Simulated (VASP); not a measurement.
Write the native input for VASP 6.6.1 that does the following.

```yaml
Task: single point
Functional: LDA
Potentials_or_basis: VASP PAW LDA potentials, release 64 (I)
Cutoff: 520 eV
k_mesh: 8 × 8 × 8
Occupations: fermi-dirac, width 0.05 eV
Spin: no spin polarisation
Dipole_correction: no
Further_INCAR_settings: ALGO = Normal; EDIFF = 1e-06; NBANDS = 14
```

The structure of I lies in POSCAR:

```
I
1.0
    0.0000000000      3.4897660234      3.4897660234
    3.4897660234      0.0000000000      3.4897660234
    3.4897660234      3.4897660234      0.0000000000
I
2
Direct
   -0.1250000000     -0.1250000000     -0.1250000000
    0.1250000000      0.1250000000      0.1250000000
```

The input as run:

INCAR

```
ALGO = Normal
EDIFF = 1E-6
ENCUT = 520
ISIF = 2
ISMEAR = -1
LASPH = True
LCHARG = False
LREAL = False
LWAVE = False
NBANDS = 14
NELM = 60
PREC = Accurate
SIGMA = 0.05
```

KPOINTS

```
k-points
0
Gamma
  8 8 8
```

Potentials or basis: VASP PAW LDA potentials, release 64 (I).

Run with:

```bash
$ cat potpaw_LDA.64/I/POTCAR > POTCAR
$ mpirun -np 1 vasp_std > vasp.out
```

Results of the run:

- Pressure: 6.5 GPa
- Band gap on the k mesh: zero (bands 7 and 8 overlap by 2.36 eV)

Caveat: the cell stands under pressure; spin-orbit coupling is left out, which moves the levels of the heavy elements.

Wall time 16 s on 1 thread of Intel Xeon 8481C (shared host), peak memory 0.19 GiB.
